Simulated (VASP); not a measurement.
MgSe (m), 4 atoms in the cell. Symmetry: Imm2, No. 44, orthorhombic system. The conventional cell has a = 4.100 Å, b = 4.320 Å, c = 5.798 Å, α = 90.00°, β = 90.00°, γ = 90.00°. Within 3.3 Å of Mg (site symmetry mm2) lie 4 Se at 2.51 to 2.60 Å. Se (site symmetry mm2) has 4 Mg at 2.51 to 2.60 Å within 3.3 Å. 

```yaml
Program: VASP 6.6.1
Task: single point
Functional: PBEsol
Potentials_or_basis: VASP PAW PBE potentials, release 64 (Mg, Se)
Cutoff: 600 eV
k_mesh: 4 × 4 × 4
Occupations: gaussian, width 0.1 eV
Spin: no spin polarisation
Dipole_correction: no
Further_INCAR_settings: ALGO = Normal; EDIFF = 1e-06; NBANDS = 16
```

Potentials or basis: VASP PAW PBE potentials, release 64 (Mg, Se).

Command:

```bash
$ cat potpaw_PBE.64/Mg/POTCAR potpaw_PBE.64/Se/POTCAR > POTCAR
$ mpirun -np 1 vasp_std > vasp.out
```

Hardware: 1 thread of Intel Xeon 8259CL (shared host).

**Question.** Estimate the wall time of this run.

**Answer.** Run time: 84 s on 1 thread of Intel Xeon 8259CL, on a shared host, peak memory 0.26 GiB. Counts: scf iterations 13, k points 27.
